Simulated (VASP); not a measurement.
# BN (P6_3/mmc) in VASP: further runs, part 2 of 2

VASP 6.6.1. The steps go on from the part before.

## Step 4: Relaxation of cell and atoms, PBE+D3(BJ)

This run uses another cell than the first one, of 9.04 Å³/atom.

The input, INCAR:

```
SYSTEM = BN
PREC = Accurate ; ENCUT = 600
EDIFF = 1E-7 ; ISMEAR = 0
SIGMA = 0.01 ; LREAL = .False.
LASPH = .True. ; NELM = 120
ALGO = Normal ; ISIF = 3
LWAVE = .False. ; LCHARG = .False.
GGA = PE ; IVDW = 12
IBRION = 2 ; NSW = 100
EDIFFG = -0.002 ; GGA_COMPAT = .False.
NELMIN = 4
```

The input, KPOINTS:

```
Automatic mesh
0
Gamma
  10 10 4
  0 0 0
```

The input, POSCAR:

```
BN
1.0
    2.5040000000      0.0000000000      0.0000000000
   -1.2520000000      2.1685276111      0.0000000000
    0.0000000000      0.0000000000      6.6600000000
B N
2 2
Direct
    0.3333333333      0.6666666667      0.2500000000
    0.6666666667      0.3333333333      0.7500000000
    0.6666666667      0.3333333333      0.2500000000
    0.3333333333      0.6666666667      0.7500000000
```

Potentials or basis: VASP PAW PBE potentials, release 64 (B, N).

Launch:

```bash
$ cat potpaw_PBE.64/B/POTCAR potpaw_PBE.64/N/POTCAR > POTCAR
$ mpirun -np 1 vasp_std > vasp.out
```

OUTCAR:

```text
SYSTEM = BN
   PREC = Accurate
   ENCUT = 600
   EDIFF = 1E-7
   ISMEAR = 0
   LREAL = .False.
   LASPH = .True.
   NELM = 120
   ISIF = 3
   GGA = PE
   IVDW = 12
   IBRION = 2
   NSW = 100
   EDIFFG = -0.002
   NELMIN = 4
 IVDW          = 12

 ion  position               nearest neighbor table
   1  0.333  0.667  0.250-   3 1.45   3 1.45   3 1.45
   2  0.667  0.333  0.750-   4 1.45   4 1.45   4 1.45
   3  0.667  0.333  0.250-   1 1.45   1 1.45   1 1.45
   4  0.333  0.667  0.750-   2 1.45   2 1.45   2 1.45

  LATTYP: Found a hexagonal cell.
 ALAT       =     2.5040000000
 C/A-ratio  =     2.6597444089

  Lattice vectors:

 A1 = (   2.5040000000,   0.0000000000,   0.0000000000)
 A2 = (  -1.2520000000,   2.1685276111,   0.0000000000)
 A3 = (   0.0000000000,   0.0000000000,   6.6600000000)

Analysis of symmetry for initial positions (statically):
=====================================================================
 Subroutine PRICEL returns:
 Original cell was already a primitive cell.

 Routine SETGRP: Setting up the symmetry group for a
 hexagonal supercell.

 Subroutine GETGRP returns: Found 24 space group operations
 (whereof 12 operations were pure point group operations)
 out of a pool of 24 trial point group operations.

The static configuration has the point symmetry D_3d.
 The point group associated with its full space group is D_6h.

Analysis of symmetry for dynamics (positions and initial velocities):
=====================================================================
 Subroutine PRICEL returns:
 Original cell was already a primitive cell.

 Routine SETGRP: Setting up the symmetry group for a
 hexagonal supercell.

 Subroutine GETGRP returns: Found 24 space group operations
 (whereof 12 operations were pure point group operations)
 out of a pool of 24 trial point group operations.

The dynamic configuration has the point symmetry D_3d.
 The point group associated with its full space group is D_6h.

 Subroutine INISYM returns: Found 24 space group operations
 (whereof 12 operations are pure point group operations),
 and found     1 'primitive' translations

[... 114 lines left out ...]
   EFERMI_NEDOS =   21; number of points for ismear=-14 and -15
   IALGO  =     38    algorithm
   IMIX   =      4    mixing-type and parameters
     AMIX     =   0.40;   BMIX     =  1.00
     AMIX_MAG =   1.60;   BMIX_MAG =  1.00
  volume/ion in A,a.u.               =       9.04        61.01
  Fermi-wavevector in a.u.,A,eV,Ry     =   1.247451  2.357341 21.172504  1.556135
  Thomas-Fermi vector in A             =   2.381583
   LORBIT       =      0    0 simple, 1 ext, 2 COOP (PROOUT), +10 PAW based schemes
   GGA     = PE    functional components
   LHFCALC =     F    Hartree Fock is set to
   AEXX    =    0.0000 exact exchange contribution
   IVDW    =    12    specifies the selected vdW correction
   LEPSILON=     F    determine dielectric tensor
   LRPA    =     F    only Hartree local field effects (RPA)
 conjugate gradient relaxation of ions
 non-spin polarized calculation
 Gauss-broadening in eV      SIGMA  =   0.01
  energy-cutoff  :      600.00
  volume of cell :       36.16
 maximum number of plane-waves:      1228
 NGX is ok and might be reduce to    20

--------------------------------------- Ionic step        1  -------------------------------------------

 number of electron      15.9999999 magnetization

 Free energy of the ion-electron system (eV)
  ---------------------------------------------------
  ext. energy  EPLUGINS =         0.00000000
  ---------------------------------------------------
  free energy    TOTEN  =       -35.16118837 eV

  energy without entropy =      -35.16118837  energy(sigma->0) =      -35.16118837

------------------------ aborting loop because EDIFF is reached ----------------------------------------

 Edisp (eV)   -0.56255

 E8    (eV) :    -0.1647
[... 285 lines left out ...]
--------------------------------------- Ionic step        8  -------------------------------------------

 number of electron      15.9999998 magnetization

 Free energy of the ion-electron system (eV)
  ---------------------------------------------------
  ext. energy  EPLUGINS =         0.00000000
  ---------------------------------------------------
  free energy    TOTEN  =       -35.15248867 eV

  energy without entropy =      -35.15248867  energy(sigma->0) =      -35.15248867

 E-fermi :   2.4649     XC(G=0): -10.1477

 val. band max:        2.4146996017   @ k =   0.3000   0.3000   0.0000
 cond. band min:       6.6173985130   @ k =   0.5000   0.0000   0.0000
 fundamental gap:      4.2026989113
 Fermi energy:         2.4649159431

 k-point     1 :       0.0000    0.0000    0.0000
  band No.  band energies     occupation
      1     -15.4336      2.00000
      2     -15.1097      2.00000
      3      -3.8936      2.00000
      4      -1.6336      2.00000
      5       1.0291      2.00000
      6       1.0291      2.00000
      7       1.0713      2.00000
      8       1.0713      2.00000
      9       7.7057      0.00000
     10      12.8181      0.00000
     11      13.8830      0.00000
     12      13.8830      0.00000
[... 331 lines left out ...]
 k-point    24 :       0.4000    0.1000    0.2500
  band No.  band energies     occupation
      1     -12.2760      2.00000
      2     -12.1948      2.00000
      3      -6.1996      2.00000
      4      -6.1404      2.00000
      5      -2.2680      2.00000
      6      -2.2114      2.00000
      7       0.9370      2.00000
      8       1.7976      2.00000
      9       7.0663      0.00000
     10       7.9483      0.00000
     11      12.7100      0.00000
     12      13.1413      0.00000

 [... further k-points ...]

------------------------ aborting loop because EDIFF is reached ----------------------------------------

 Edisp (eV)   -0.57227

 E8    (eV) :    -0.1678
[... 27 lines left out ...]
  FREE ENERGIE OF THE ION-ELECTRON SYSTEM (eV)
  ---------------------------------------------------
  free  energy   TOTEN  =       -35.7247618894 eV

  energy  without entropy=      -35.7247618894  energy(sigma->0) =      -35.72476189

 reached required accuracy - stopping structural energy minimisation
```

OSZICAR:

```text
N       E                     dE             d eps       ncg     rms          rms(c)
DAV:   1     0.727866462973E+02    0.72787E+02   -0.90845E+03  1016   0.138E+03
[... 70 lines left out ...]
DAV:   1    -0.351680695841E+02   -0.22740E-01   -0.50871E-01  1016   0.632E+00    0.606E-01
DAV:   2    -0.351556129178E+02    0.12457E-01   -0.18993E-02  1120   0.134E+00    0.255E-01
DAV:   3    -0.351528428515E+02    0.27701E-02   -0.58960E-03  1196   0.639E-01    0.928E-02
DAV:   4    -0.351525206109E+02    0.32224E-03   -0.76055E-04  1280   0.257E-01    0.333E-02
DAV:   5    -0.351524886735E+02    0.31937E-04   -0.16452E-04  1204   0.112E-01    0.181E-02
DAV:   6    -0.351524884148E+02    0.25875E-06   -0.12801E-05  1164   0.376E-02    0.266E-03
DAV:   7    -0.351524885954E+02   -0.18060E-06   -0.58223E-07  1196   0.722E-03    0.807E-04
DAV:   8    -0.351524886679E+02   -0.72580E-07   -0.99791E-08   952   0.287E-03
   8 F= -.35724762E+02 E0= -.35724762E+02  d E =-.763228E-03
```

CONTCAR:

```text
BN
   1.00000000000000
     2.5062487955264463    0.0000000000000000    0.0000000000000000
    -1.2531243977632232    2.1704751251538830    0.0000000000000000
     0.0000000000000000    0.0000000000000000    6.5572864418343411
  B               N
     2     2
Direct
     0.3333333332999970    0.6666666667000030    0.2500000000000000
     0.6666666667000030    0.3333333332999970    0.7500000000000000
     0.6666666667000030    0.3333333332999970    0.2500000000000000
     0.3333333332999970    0.6666666667000030    0.7500000000000000

  0.00000000E+00  0.00000000E+00  0.00000000E+00
  0.00000000E+00  0.00000000E+00  0.00000000E+00
  0.00000000E+00  0.00000000E+00  0.00000000E+00
  0.00000000E+00  0.00000000E+00  0.00000000E+00
```

It took 86 s on 1 thread of Intel Xeon 8481C, shared host; peak memory 0.18 GiB.

What came out:

* Free energy: -35.7248 eV
* Relaxed volume: 8.92 Å³/atom
* Relaxed cell: a = 2.506 Å, b = 2.506 Å, c = 6.557 Å, α = 90.00°, β = 90.00°, γ = 120.00°
* Space group after relaxing (to 0.1 Å): P6_3/mmc (No. 194)
* Energy gained by relaxing: 0.3 meV/atom
* Ionic steps: 8
* Pressure after relaxing: 0.0 GPa
* Band gap on the k mesh: 4.20 eV (least direct gap 4.64 eV)
* Dispersion energy per atom: -0.143 eV

The path:
```
step  energy change (eV)  largest force (eV/Å)  pressure (GPa)  volume (Å³)
   1              0.0000                0.0000            0.54        36.16
   2              0.0005                0.0000           -1.45        36.32
   3             -0.0003                0.0000           -0.20        36.22
   4             -0.0004                0.0000           -0.18        36.18
   5             -0.0006                0.0000           -0.14        36.06
   6             -0.0010                0.0000           -0.04        35.81
   7             -0.0007                0.0000            0.18        35.32
   8             -0.0010                0.0000            0.02        35.67
```

Final structure:
```xyz
4
Lattice="2.5062 0.0000 0.0000 -1.2531 2.1705 0.0000 0.0000 0.0000 6.5573" Properties=species:S:1:pos:R:3 pbc="T T T"
B     0.0000    1.4470    1.6393
B     1.2531    0.7235    4.9180
N     1.2531    0.7235    1.6393
N     0.0000    1.4470    4.9180
```

A k mesh can miss the band edges.

## Step 5: The runs side by side

| task | cell | gap on the mesh (eV) | pressure (GPa) |
| --- | --- | --- | --- |
| single point | a = 2.507, b = 2.507, c = 6.618 Å, angles 90.0, 90.0, 120.0°, 4 atoms | 4.22 | -0.1 |
| single point | a = 2.498, b = 2.498, c = 6.077 Å, angles 90.0, 90.0, 120.0°, 4 atoms | 4.12 | 3.9 |
| relaxation of cell and atoms | relaxed from a = 2.504, b = 2.504, c = 6.660 Å, angles 90.0, 90.0, 120.0°, 4 atoms | 4.20 | 0.0 |

Alike in all rows: level PBE+D3(BJ); potentials or basis VASP PAW PBE potentials, release 64 (B, N); no spin polarisation; k mesh 10 × 10 × 4; cutoff (eV) 600; smearing gaussian 0.01 eV.

Caveats: the cell stands under pressure (at least some runs).

Absolute energies hang on the potentials; compare differences alone.
